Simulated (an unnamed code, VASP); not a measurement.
## Two plane-wave programs on ScCd

INCAR

```
PREC     = Accurate       # precision mode
ENCUT    = 500            # plane-wave cutoff, eV
EDIFF    = 1E-6           # SCF threshold, eV
ISMEAR   = 0              # smearing method
SIGMA    = 0.15           # smearing width, eV
LREAL    = False          # projectors in reciprocal space
LASPH    = True           # aspherical terms in the spheres
NELM     = 120            # most SCF steps
ALGO     = Normal         # electronic algorithm
ISIF     = 2              # what is computed and relaxed
LWAVE    = False          # write WAVECAR
LCHARG   = False          # write CHGCAR
GGA      = PS             # functional
NBANDS   = 18             # bands
GGA_COMPAT= False
```

Contents of KPOINTS:

```
Automatic mesh
0
Gamma
  14 14 14
```

Contents of POSCAR:

```
ScCd
1.0
    3.5262555900      0.0000000000      0.0000000000
    0.0000000000      3.5262555900      0.0000000000
    0.0000000000      0.0000000000      3.5262555900
Sc Cd
1 1
Direct
    0.5000000000      0.5000000000      0.5000000000
    0.0000000000      0.0000000000      0.0000000000
```

Input for the unnamed code:

```yaml
crystal:
  lattice:
    - [3.52625559, 0.0, 0.0]
    - [0.0, 3.52625559, 0.0]
    - [0.0, 0.0, 3.52625559]
  atoms:
    - { symbol: Sc, position: [0.5, 0.5, 0.5] }
    - { symbol: Cd, position: [0.0, 0.0, 0.0] }
basis:
  ecutwfc: 420
kpoints:
  mp_grid: { grid: [14, 14, 14] }
hamiltonian:
  xc: pbesol
scf:
  occupations: { method: gaussian, width: 0.15 }
output:
  forces: true
  stress: true
  eigenvalues: true
```

Alike in both runs: task single point; functional PBEsol; k mesh 14 × 14 × 14; occupations gaussian, width 0.15 eV; no spin polarisation.

|  | VASP | unnamed code |
| --- | --- | --- |
| version | VASP 6.6.1 | unnamed code |
| potentials or method | VASP PAW PBE potentials, release 64 (Sc_sv, Cd) | scalar-relativistic, plane waves, PAW |
| plane-wave cutoff (eV) | 500 | 420 |
| valence electrons in the cell | 23 | 31 |

VASP gave:

- gap on the k mesh at the Fermi level (eV): none
- pressure (GPa): -2.4

Question: What did the unnamed code give for the same quantities?

Answer: gap on the k mesh at the Fermi level (eV): none; pressure (GPa): -2.5.

VASP's potentials were made for PBE, not for PBEsol. A gap of «none» marks a metal or a gap that the smearing closes. VASP's potentials hold 23 valence electrons a cell and the unnamed code's 31, so a difference there can come from the potentials and not from the codes.
